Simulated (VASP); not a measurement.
Write the native input for VASP 6.6.1 that does the following.

```yaml
Task: single point
Functional: PBE
Potentials_or_basis: VASP PAW PBE potentials, release 64 (Ti_sv, As)
Cutoff: 500 eV
k_mesh: 10 × 10 × 10
Occupations: gaussian, width 0.1 eV
Spin: no spin polarisation
Dipole_correction: no
Further_INCAR_settings: ALGO = Normal; EDIFF = 1e-06; NBANDS = 22
```

The structure of TiAs3 lies in POSCAR:

```
TiAs3
1.0
    4.8757839978      0.0000000000      0.0000000000
    0.0000000000      4.8757839978      0.0000000000
    0.0000000000      0.0000000000      4.8757839978
Ti As
1 3
Direct
    0.0000000000      0.0000000000      0.0000000000
    0.5000000000      0.0000000000      0.0000000000
    0.0000000000      0.5000000000      0.0000000000
    0.0000000000      0.0000000000      0.5000000000
```

The input as run:

INCAR

```
ALGO = Normal
EDIFF = 1E-6
ENCUT = 500
GGA = PE
GGA_COMPAT = F
ISIF = 2
ISMEAR = 0
LASPH = T
LCHARG = F
LREAL = F
LWAVE = F
NBANDS = 22
NELM = 120
PREC = Accurate
SIGMA = 0.1
```

KPOINTS

```
k-points
0
Gamma
  10 10 10
```

Potentials or basis: VASP PAW PBE potentials, release 64 (Ti_sv, As).

Launch:

```console
$ cat potpaw_PBE.64/Ti_sv/POTCAR potpaw_PBE.64/As/POTCAR > POTCAR
$ mpirun -np 1 vasp_std > vasp.out
```

Results of the run:

| Quantity | Value |
| --- | --- |
| Pressure | 0.0 GPa |
| Band gap on the k mesh | zero (an odd number of electrons rules out a gap without spin polarisation) |

Caveat: an odd number of electrons without spin polarisation forces a metal; a magnetic or distorted state may lie lower.

It took 2 min on 1 thread of Intel Xeon 8481C (shared host), peak memory 0.28 GiB.
